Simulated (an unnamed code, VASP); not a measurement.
# WS2 in VASP and in the unnamed code

File INCAR:

```
PREC = Accurate
ENCUT = 520
EDIFF = 1E-6
ISMEAR = 0
SIGMA = 0.05
LREAL = False
LASPH = True
NELM = 100
ALGO = Normal
ISIF = 2
LWAVE = False
LCHARG = True
GGA = PS
LELF = True
LVHAR = True
NBANDS = 35
```

The input KPOINTS:

```
Automatic mesh
0
Gamma
  12 12 2
```

File POSCAR:

```
WS2
1.0
    2.9603877246      0.0000000000      0.0000000000
   -1.4801938623      2.5637709745      0.0000000000
    0.0000000000      0.0000000000     26.6133916673
W S
2 4
Direct
    0.3333333333      0.6666666667      0.6345758579
    0.6666666667      0.3333333333      0.3654241421
    0.3333333333      0.6666666667      0.2989469828
    0.6666666667      0.3333333333      0.5680493466
    0.3333333333      0.6666666667      0.4319506534
    0.6666666667      0.3333333333      0.7010530172
```

Input for the unnamed code:

```yaml
crystal:
  lattice:
    - [2.9603877246, 0.0, 0.0]
    - [-1.4801938623, 2.5637709745, 0.0]
    - [0.0, 0.0, 26.6133916673]
  atoms:
    - { symbol: W, position: [0.3333333333, 0.6666666667, 0.6345758579] }
    - { symbol: W, position: [0.6666666667, 0.3333333333, 0.3654241421] }
    - { symbol: S, position: [0.3333333333, 0.6666666667, 0.2989469828] }
    - { symbol: S, position: [0.6666666667, 0.3333333333, 0.5680493466] }
    - { symbol: S, position: [0.3333333333, 0.6666666667, 0.4319506534] }
    - { symbol: S, position: [0.6666666667, 0.3333333333, 0.7010530172] }
basis:
  ecutwfc: 420
kpoints:
  mp_grid: { grid: [12, 12, 2] }
hamiltonian:
  xc: pbesol
scf:
  occupations: { method: gaussian, width: 0.05 }
output:
  forces: true
  stress: true
  eigenvalues: true
```

Alike in both runs: task single point; functional PBEsol; k mesh 12 × 12 × 2; occupations gaussian, width 0.05 eV; no spin polarisation.

|  | VASP | unnamed code |
| --- | --- | --- |
| version | VASP 6.6.1 | unnamed code |
| potentials or method | VASP PAW PBE potentials, release 64 (W_sv, S) | scalar-relativistic, plane waves, PAW |
| plane-wave cutoff (eV) | 520 | 420 |
| valence electrons in the cell | 52 | 52 |

VASP gave:

```
gap on the k mesh at the Fermi level (eV) : 1.00
least direct gap on the mesh (eV)         : 1.55
rms of the force components (eV/Å)        : 1.082
```

Which values does the unnamed code return?

gap on the k mesh at the Fermi level (eV): 0.99; least direct gap on the mesh (eV): 1.54; rms of the force components (eV/Å): 1.091.

VASP's potentials were made for PBE, not for PBEsol. Atom by atom the forces differ by 0.008 eV/Å (rms over components).

Neither program's run includes spin-orbit coupling.

Cost of the runs:

|  | VASP | unnamed code |
| --- | --- | --- |
| wall time | not given | 10 s |
| run on | 1 core | 1 thread |
| processor | AMD EPYC 9R45 (Zen 5) | Intel Xeon Platinum 8488C (Sapphire Rapids) |
| launch command | `mpirun -np 1 vasp_std > vasp.out` | `dft run input.yaml --threads 1 --pin off --max-ram 2560MiB --backend cpu --events-out ev --progress --plain --runs-dir out` |

Each run was timed once on a shared host, so it is rough. A run may also have computed things that aren't shown. The unnamed code was a development build. These times show the scale of the cost.
